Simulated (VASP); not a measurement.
# MoS2 in VASP: settings compared

The runs below take MoS2 through single point, with PBE+D3(BJ), PBEsol+D3(BJ).

Everything below comes from runs of VASP 6.6.1. Logs are shortened: lines on timing, memory, paths and dates and some standing lists are left out, and cuts for length are marked.

### Step 1. The cell of the first run

The cell holds a slab with vacuum, 6 atoms: a = 3.154 Å, b = 3.154 Å, c = 23.770 Å, α = 90.00°, β = 90.00°, γ = 120.00°.

### Step 2. Single point, PBE+D3(BJ)

Input file INCAR:

```
SYSTEM = MoS2
PREC = Accurate
ENCUT = 400
EDIFF = 1E-6
ISMEAR = 0
SIGMA = 0.05
LREAL = .FALSE.
LASPH = .TRUE.
NELM = 120
ALGO = Normal
ISIF = 2
LWAVE = .FALSE.
LCHARG = .FALSE.
LDIPOL = .TRUE.
IDIPOL = 3
DIPOL = 0.5 0.5 0.401
GGA = PE
IVDW = 12
NBANDS = 35
GGA_COMPAT = .FALSE.
NELMDL = -8
```

Input file KPOINTS:

```
regular mesh
0
G
  9 9 1
  0 0 0
```

Input file POSCAR:

```
MoS2
1.0
    3.1540350539      0.0000000000      0.0000000000
   -1.5770175269      2.7314744811      0.0000000000
    0.0000000000      0.0000000000     23.7698275840
Mo S
2 4
Direct
    0.0000000000      0.0000000000      0.2552587676
    0.0000000000      0.0000000000      0.5465908679
    0.3333333333      0.6666666667      0.3212019004
    0.3333333333      0.6666666667      0.1893156349
    0.3333333333      0.6666666667      0.6125340006
    0.3333333333      0.6666666667      0.4806477351
```

Potentials or basis: VASP PAW PBE potentials, release 64 (Mo_sv, S).

Command:

```sh
> cat potpaw_PBE.64/Mo_sv/POTCAR potpaw_PBE.64/S/POTCAR > POTCAR
> mpirun -np 1 vasp_std > vasp.out
```

OUTCAR:

```text
SYSTEM = MoS2
   PREC = Accurate
   ENCUT = 400
   EDIFF = 1E-6
   ISMEAR = 0
   LREAL = .FALSE.
   LASPH = .TRUE.
   NELM = 120
   ISIF = 2
   GGA = PE
   IVDW = 12
   NELMDL = -8
 IVDW          = 12

 ion  position               nearest neighbor table
   1  0.000  0.000  0.255-   4 2.40   4 2.40   4 2.40   3 2.40   3 2.40   3 2.40
   2  0.000  0.000  0.547-   5 2.40   5 2.40   5 2.40   6 2.40   6 2.40   6 2.40
   3  0.333  0.667  0.321-   1 2.40   1 2.40   1 2.40
   4  0.333  0.667  0.189-   1 2.40   1 2.40   1 2.40
   5  0.333  0.667  0.613-   2 2.40   2 2.40   2 2.40
   6  0.333  0.667  0.481-   2 2.40   2 2.40   2 2.40

  LATTYP: Found a hexagonal cell.
 ALAT       =     3.1540350539
 C/A-ratio  =     7.5363232107

  Lattice vectors:

 A1 = (   3.1540350539,   0.0000000000,   0.0000000000)
 A2 = (  -1.5770175269,   2.7314744811,   0.0000000000)
 A3 = (   0.0000000000,   0.0000000000,  23.7698275840)

Analysis of symmetry for initial positions (statically):
=====================================================================
 Subroutine PRICEL returns:
 Original cell was already a primitive cell.

 Routine SETGRP: Setting up the symmetry group for a
 hexagonal supercell.

 Subroutine GETGRP returns: Found 12 space group operations
 (whereof  6 operations were pure point group operations)
 out of a pool of 24 trial point group operations.

The static configuration has the point symmetry C_3v.
 The point group associated with its full space group is D_3h.

Analysis of symmetry for dynamics (positions and initial velocities):
=====================================================================
 Subroutine PRICEL returns:
 Original cell was already a primitive cell.

 Routine SETGRP: Setting up the symmetry group for a
 hexagonal supercell.

 Subroutine GETGRP returns: Found 12 space group operations
 (whereof  6 operations were pure point group operations)
 out of a pool of 24 trial point group operations.

The dynamic configuration has the point symmetry C_3v.
 The point group associated with its full space group is D_3h.

 Subroutine INISYM returns: Found 12 space group operations
 (whereof  6 operations are pure point group operations),
 and found     1 'primitive' translations

----------------------------------------------------------------------------------------

                                     Primitive cell

  volume of cell :     204.7810

  direct lattice vectors                    reciprocal lattice vectors
     3.154035054  0.000000000  0.000000000     0.317054181  0.183051317  0.000000000
    -1.577017527  2.731474481  0.000000000     0.000000000  0.366102633  0.000000000
     0.000000000  0.000000000 23.769827584     0.000000000  0.000000000  0.042070141

  length of vectors
     3.154035054  3.154035054 23.769827584     0.366102633  0.366102633  0.042070141

  position of ions in fractional coordinates (direct lattice)
     0.000000000  0.000000000  0.255258768
     0.000000000  0.000000000  0.546590868
     0.333333333  0.666666667  0.321201900
     0.333333333  0.666666667  0.189315635
     0.333333333  0.666666667  0.612534001
     0.333333333  0.666666667  0.480647735

  ion indices of the primitive-cell ions
   primitive index   ion index
                 1           1
                 2           2
                 3           3
                 4           4
                 5           5
                 6           6

----------------------------------------------------------------------------------------

 KPOINTS: regular mesh

Automatic generation of k-mesh.
 Grid dimensions read from file:
 generate k-points for:    9    9    1

 Generating k-lattice:

  Cartesian coordinates                     Fractional coordinates (reciprocal lattice)
     0.035228242  0.020339035  0.000000000     0.111111111 -0.000000000  0.000000000
     0.000000000  0.040678070  0.000000000     0.000000000  0.111111111  0.000000000
     0.000000000  0.000000000  0.042070141     0.000000000  0.000000000  1.000000000

  Length of vectors
     0.040678070  0.040678070  0.042070141

  Shift w.r.t. Gamma in fractional coordinates (k-lattice)
     0.000000000  0.000000000  0.000000000

 Subroutine IBZKPT returns following result:
 ===========================================

 Found     12 irreducible k-points:

 Following reciprocal coordinates:
            Coordinates               Weight
  0.000000  0.000000  0.000000      1.000000
  0.111111  0.000000  0.000000      6.000000
  0.222222  0.000000  0.000000      6.000000
  0.333333  0.000000  0.000000      6.000000
  0.444444  0.000000  0.000000      6.000000
  0.111111  0.111111  0.000000      6.000000
  0.222222  0.111111  0.000000     12.000000
  0.333333  0.111111  0.000000     12.000000
  0.444444  0.111111  0.000000      6.000000
  0.222222  0.222222  0.000000      6.000000
  0.333333  0.222222  0.000000     12.000000
  0.333333  0.333333  0.000000      2.000000
   k-points           NKPTS =     12   k-points in BZ     NKDIM =     12   number of bands    NBANDS=     35
   number of dos      NEDOS =    301   number of ions     NIONS =      6
   total plane-waves  NPLWV =  92160
   dimension x,y,z NGX =    24 NGY =   24 NGZ =  160
   dimension x,y,z NGXF=    48 NGYF=   48 NGZF=  320
   ions per type =               2   4
   NGX,Y,Z   is equivalent  to a cutoff of  12.65, 12.65, 11.19 a.u.
   NGXF,Y,Z  is equivalent  to a cutoff of  25.30, 25.30, 22.38 a.u.
 SYSTEM =  MoS2
   PREC   = accura    normal or accurate (medium, high low for compatibility)
   ISTART =      0    job   : 0-new  1-cont  2-samecut
   ICHARG =      2    charge: 1-file 2-atom 10-const
   ISPIN  =      1    spin polarized calculation?
   LNONCOLLINEAR =      F non collinear calculations
   LSORBIT =      F    spin-orbit coupling
   LASPH  =      T    aspherical Exc in radial PAW
   ENCUT  =  400.0 eV  29.40 Ry    5.42 a.u.   5.14  5.14 38.76*2*pi/ulx,y,z
   NELM   =    120;   NELMIN=  2; NELMDL= -8     # of ELM steps
   EDIFF  = 0.1E-05   stopping-criterion for ELM
   LREAL  =      F    real-space projection
   EDIFFG = 0.1E-04   stopping-criterion for IOM
   NSW    =      0    number of steps for IOM
   IBRION =     -1    ionic relax: 0-MD 1-quasi-New 2-CG
   NFREE  =      0    steps in history (QN), initial steepest desc. (CG)
   ISIF   =      2    stress and relaxation
   ISYM   =      2    0-nonsym 1-usesym 2-fastsym
   POTIM  = 0.5000    time-step for ionic-motion
   TEBEG  =    0.0;   TEEND  =   0.0 temperature during run
   PSTRESS=    0.0 pullay stress
   NELECT =      52.0000    total number of electrons
   NUPDOWN=      -1.0000    fix difference up-down
   EMIN   =  10.00;   EMAX   =-10.00  energy-range for DOS
   EFERMI =   0.00;   METHOD = LEGACY
   ISMEAR =     0;   SIGMA  =   0.05  broadening in eV -4-tet -1-fermi 0-gaus
   EFERMI_NEDOS =   21; number of points for ismear=-14 and -15
   IALGO  =     38    algorithm
   IMIX   =      4    mixing-type and parameters
     AMIX     =   0.40;   BMIX     =  1.00
     AMIX_MAG =   1.60;   BMIX_MAG =  1.00
  volume/ion in A,a.u.               =      34.13       230.32
  Fermi-wavevector in a.u.,A,eV,Ry     =   1.036683  1.959047 14.622344  1.074712
  Thomas-Fermi vector in A             =   2.171085
   LORBIT       =      0    0 simple, 1 ext, 2 COOP (PROOUT), +10 PAW based schemes
   GGA     = PE    functional components
   LHFCALC =     F    Hartree Fock is set to
   AEXX    =    0.0000 exact exchange contribution
   IVDW    =    12    specifies the selected vdW correction
   LEPSILON=     F    determine dielectric tensor
   LRPA    =     F    only Hartree local field effects (RPA)
 non-spin polarized calculation
 Gauss-broadening in eV      SIGMA  =   0.05
  energy-cutoff  :      400.00
  volume of cell :      204.78
 maximum number of plane-waves:      3743
 NGX is ok and might be reduce to    24
   NGX = 11   NGY = 11   NGZ = 77

 dipolmoment           0.000000      0.000000      0.000006 electrons x Angstroem

 number of electron      51.9999997 magnetization

 dipolmoment           0.000000      0.000000     -0.000003 electrons x Angstroem

 Free energy of the ion-electron system (eV)
  ---------------------------------------------------
  ext. energy  EPLUGINS =         0.00000000
  ---------------------------------------------------
  free energy    TOTEN  =       -43.66785316 eV

  energy without entropy =      -43.66785316  energy(sigma->0) =      -43.66785316

 E-fermi :   1.1290     XC(G=0):  -6.1581

 val. band max:        0.8949938828   @ k =   0.0000   0.0000   0.0000
 cond. band min:       2.5426906476   @ k =   0.3333   0.3333   0.0000
 fundamental gap:      1.6476967647
 Fermi energy:         1.1289593524

 k-point     1 :       0.0000    0.0000    0.0000
  band No.  band energies     occupation
      1     -60.0662      2.00000
      2     -60.0662      2.00000
      3     -34.2300      2.00000
      4     -34.2296      2.00000
      5     -33.9905      2.00000
      6     -33.9905      2.00000
[... 27 lines left out ...]
     34       3.8478      0.00000
     35       6.1430      0.00000

 k-point     2 :       0.1111    0.0000    0.0000
  band No.  band energies     occupation
      1     -60.0613      2.00000
      2     -60.0612      2.00000
      3     -34.2203      2.00000
      4     -34.2202      2.00000
      5     -34.0390      2.00000
      6     -34.0389      2.00000
[... 27 lines left out ...]
     34       3.9186      0.00000
     35       6.4167      0.00000
[... 340 lines left out ...]
     34       5.6054      0.00000
     35       7.5147      0.00000

 k-point    12 :       0.3333    0.3333    0.0000
  band No.  band energies     occupation
      1     -60.0186      2.00000
      2     -60.0186      2.00000
      3     -34.2960      2.00000
      4     -34.2958      2.00000
      5     -34.2506      2.00000
      6     -34.2503      2.00000
[... 27 lines left out ...]
     34       5.8744      0.00000
     35       7.8566      0.00000

------------------------ aborting loop because EDIFF is reached ----------------------------------------

 vacuum level on the upper side and lower side of the slab       (xc-potential included)        -0.152        -0.153

 Edisp (eV)   -2.10172

 E8    (eV) :    -0.8793

  FORCE on cell =-STRESS in cart. coord.  units (eV):
  Direction    XX          YY          ZZ          XY          YZ          ZX
  --------------------------------------------------------------------------------------
  -------------------------------------------------------------------------------------
  Total      -0.41557    -0.41557    -0.69150    -0.00000     0.00000     0.00000
  in kB      -3.25138    -3.25138    -5.41020    -0.00000     0.00000     0.00000
  external pressure =       -3.97 kB  Pullay stress =        0.00 kB

 VOLUME and BASIS-vectors are now :
 -----------------------------------------------------------------------------
  energy-cutoff  :      400.00
  volume of cell :      204.78
      direct lattice vectors                 reciprocal lattice vectors
     3.154035054  0.000000000  0.000000000     0.317054181  0.183051317  0.000000000
    -1.577017527  2.731474481  0.000000000     0.000000000  0.366102633  0.000000000
     0.000000000  0.000000000 23.769827584     0.000000000  0.000000000  0.042070141

 POSITION                                       TOTAL-FORCE (eV/Angst)
 -----------------------------------------------------------------------------------
      0.00000      0.00000      6.06746        -0.000000      0.000000      0.028344
      0.00000      0.00000     12.99237        -0.000000      0.000000     -0.028344
     -0.00000      1.82098      7.63491         0.000000     -0.000000      0.020309
     -0.00000      1.82098      4.50000        -0.000000      0.000000      0.014956
     -0.00000      1.82098     14.55983        -0.000000      0.000000     -0.014956
     -0.00000      1.82098     11.42491         0.000000     -0.000000     -0.020309
 -----------------------------------------------------------------------------------
    total drift:                                0.000000     -0.000000     -0.000088

  FREE ENERGIE OF THE ION-ELECTRON SYSTEM (eV)
  ---------------------------------------------------
  free  energy   TOTEN  =       -45.7695761954 eV

  energy  without entropy=      -45.7695761954  energy(sigma->0) =      -45.76957620

 vacuum level on the upper side and lower side of the slab         6.537         6.536
```

Run time: 2.6 min. Hardware: 1 thread of AMD EPYC 9R45 (Zen 5), shared host; peak memory 0.25 GiB.

What came out:

- Free energy: -45.7696 eV
- Largest force: 0.028 eV/Å
- Band gap on the k mesh: 1.65 eV, indirect (least direct gap 1.77 eV)
- Dispersion energy per atom: -0.350 eV

Forces on the atoms (eV/Å):
```
Mo   0.000  0.000  0.028
Mo   0.000  0.000 -0.028
S    0.000  0.000  0.020
S    0.000  0.000  0.015
S    0.000  0.000 -0.015
S    0.000  0.000 -0.020
```

### Step 3. Single point, PBEsol+D3(BJ)

Input file INCAR:

```
SYSTEM = MoS2
ALGO     = Normal         ! electronic algorithm
DIPOL    = 0.5 0.5 0.401
EDIFF    = 1E-6           ! SCF threshold, eV
ENCUT    = 400            ! plane-wave cutoff, eV
GGA      = PS             ! functional
GGA_COMPAT= .FALSE.      
IDIPOL   = 3            
ISIF     = 2              ! what is computed and relaxed
ISMEAR   = 0              ! smearing method
IVDW     = 12             ! dispersion correction
LASPH    = .TRUE.         ! aspherical terms in the spheres
LCHARG   = .FALSE.        ! write CHGCAR
LDIPOL   = .TRUE.       
LREAL    = .FALSE.        ! projectors in reciprocal space
LWAVE    = .FALSE.        ! write WAVECAR
NBANDS   = 35             ! bands
NELM     = 120            ! most SCF steps
NELMDL   = -8           
PREC     = Accurate       ! precision mode
SIGMA    = 0.05           ! smearing width, eV
```

Input file KPOINTS:

```
k-points
0
G
  9 9 1
  0 0 0
```

POSCAR is that of step 2.

Potentials or basis: VASP PAW PBE potentials, release 64 (Mo_sv, S).

Command:

```sh
> cat potpaw_PBE.64/Mo_sv/POTCAR potpaw_PBE.64/S/POTCAR > POTCAR
> mpirun -np 1 vasp_std > vasp.out
```

OUTCAR:

```text
SYSTEM = MoS2
   EDIFF = 1E-6
   ENCUT = 400
   GGA = PS
   ISIF = 2
   ISMEAR = 0
   IVDW = 12
   LASPH = .TRUE.
   LREAL = .FALSE.
   NELM = 120
   NELMDL = -8
   PREC = Accurate
 IVDW          = 12

 ion  position               nearest neighbor table
   1  0.000  0.000  0.255-   4 2.40   4 2.40   4 2.40   3 2.40   3 2.40   3 2.40
   2  0.000  0.000  0.547-   5 2.40   5 2.40   5 2.40   6 2.40   6 2.40   6 2.40
   3  0.333  0.667  0.321-   1 2.40   1 2.40   1 2.40
   4  0.333  0.667  0.189-   1 2.40   1 2.40   1 2.40
   5  0.333  0.667  0.613-   2 2.40   2 2.40   2 2.40
   6  0.333  0.667  0.481-   2 2.40   2 2.40   2 2.40

  LATTYP: Found a hexagonal cell.
 ALAT       =     3.1540350539
 C/A-ratio  =     7.5363232107

  Lattice vectors:

 A1 = (   3.1540350539,   0.0000000000,   0.0000000000)
 A2 = (  -1.5770175269,   2.7314744811,   0.0000000000)
 A3 = (   0.0000000000,   0.0000000000,  23.7698275840)

Analysis of symmetry for initial positions (statically):
=====================================================================
 Subroutine PRICEL returns:
 Original cell was already a primitive cell.

[... 179 lines left out ...]
  band No.  band energies     occupation
      1     -60.0196      2.00000
      2     -60.0196      2.00000
      3     -34.2216      2.00000
      4     -34.2212      2.00000
      5     -33.9712      2.00000
      6     -33.9712      2.00000
[... 445 lines left out ...]
     34       5.8264      0.00000
     35       7.7476      0.00000

------------------------ aborting loop because EDIFF is reached ----------------------------------------

 vacuum level on the upper side and lower side of the slab       (xc-potential included)        -0.154        -0.156

 Edisp (eV)   -1.70333

 E8    (eV) :    -1.0904

  FORCE on cell =-STRESS in cart. coord.  units (eV):
  Direction    XX          YY          ZZ          XY          YZ          ZX
  --------------------------------------------------------------------------------------
  -------------------------------------------------------------------------------------
  Total      -3.25537    -3.25537    -2.82697    -0.00000     0.00000     0.00000
  in kB     -25.46958   -25.46958   -22.11783    -0.00000     0.00000     0.00000
  external pressure =      -24.35 kB  Pullay stress =        0.00 kB

 VOLUME and BASIS-vectors are now :
 -----------------------------------------------------------------------------
  energy-cutoff  :      400.00
  volume of cell :      204.78
      direct lattice vectors                 reciprocal lattice vectors
     3.154035054  0.000000000  0.000000000     0.317054181  0.183051317  0.000000000
    -1.577017527  2.731474481  0.000000000     0.000000000  0.366102633  0.000000000
     0.000000000  0.000000000 23.769827584     0.000000000  0.000000000  0.042070141

 POSITION                                       TOTAL-FORCE (eV/Angst)
 -----------------------------------------------------------------------------------
      0.00000      0.00000      6.06746         0.000000     -0.000000      0.048360
      0.00000      0.00000     12.99237         0.000000     -0.000000     -0.048360
     -0.00000      1.82098      7.63491         0.000000      0.000000     -0.252756
     -0.00000      1.82098      4.50000         0.000000     -0.000000      0.318255
     -0.00000      1.82098     14.55983        -0.000000     -0.000000     -0.318255
     -0.00000      1.82098     11.42491        -0.000000      0.000000      0.252756
 -----------------------------------------------------------------------------------
    total drift:                                0.000000     -0.000000     -0.000091

  FREE ENERGIE OF THE ION-ELECTRON SYSTEM (eV)
  ---------------------------------------------------
  free  energy   TOTEN  =       -48.5401472860 eV

  energy  without entropy=      -48.5401472860  energy(sigma->0) =      -48.54014729

 vacuum level on the upper side and lower side of the slab         6.513         6.512
```

OSZICAR:

```text
N       E                     dE             d eps       ncg     rms          rms(c)
DAV:   1     0.349868159051E+03    0.34987E+03   -0.25495E+04  1056   0.105E+03
DAV:   2    -0.268476723844E+02   -0.37672E+03   -0.36628E+03  1059   0.289E+02
DAV:   3    -0.492421841529E+02   -0.22395E+02   -0.22047E+02  1048   0.635E+01
[... 18 lines left out ...]
DAV:  22    -0.468367666694E+02   -0.39822E-04   -0.12847E-06   700   0.365E-03    0.421E-03
DAV:  23    -0.468367988689E+02   -0.32199E-04   -0.19938E-06   753   0.466E-03    0.154E-03
DAV:  24    -0.468368063593E+02   -0.74904E-05   -0.36199E-07   687   0.168E-03    0.740E-04
DAV:  25    -0.468368119754E+02   -0.56161E-05   -0.31805E-07   613   0.125E-03    0.547E-04
DAV:  26    -0.468368124709E+02   -0.49554E-06   -0.30210E-08   518   0.534E-04
   1 F= -.48540147E+02 E0= -.48540147E+02  d E =-.409967E-34
```

stdout:

```text
POSCAR found type information on POSCAR MoS
 POSCAR found :  2 types and       6 ions
 scaLAPACK will be used
 -----------------------------------------------------------------------------
|                                                                             |
|                                                                             |
|     You enforced a specific xc type in the INCAR file but a different       |
|     I HOPE YOU KNOW WHAT YOU ARE DOING!                                     |
|                                                                             |
 -----------------------------------------------------------------------------

 LDA part: xc-table for (Slater+PW92), standard interpolation
 POSCAR, INCAR and KPOINTS ok, starting setup
 FFT: planning ... GRIDC
 FFT: planning ... GRID_SOFT
 FFT: planning ... GRID
 WAVECAR not read
 entering main loop
```

Run time: 2.5 min. Hardware: 1 thread of AMD EPYC 9R45 (Zen 5), shared host; peak memory 0.26 GiB.

What came out:

```
Free energy                : -48.5401 eV
Largest force              : 0.318 eV/Å
Band gap on the k mesh     : 1.64 eV, indirect (least direct gap 1.77 eV)
Dispersion energy per atom : -0.284 eV
```

Forces on the atoms (eV/Å):
```
Mo   0.000  0.000  0.048
Mo   0.000  0.000 -0.048
S    0.000  0.000 -0.253
S    0.000  0.000  0.318
S    0.000  0.000 -0.318
S    0.000  0.000  0.253
```

Levels at points of the mesh, in eV from the valence-band top:
| k point | band 23 | band 24 | band 25 | band 26 | band 27 | band 28 | band 29 | band 30 |
| --- | --- | --- | --- | --- | --- | --- | --- | --- |
| (0.00, 0.00, 0.00) | -1.57 | -1.57 | -0.37 | 0.00 | 2.70 | 2.70 | 2.72 | 2.72 |

Caveat: the PAW data sets were made with another functional, which shifts forces and pressure a little.
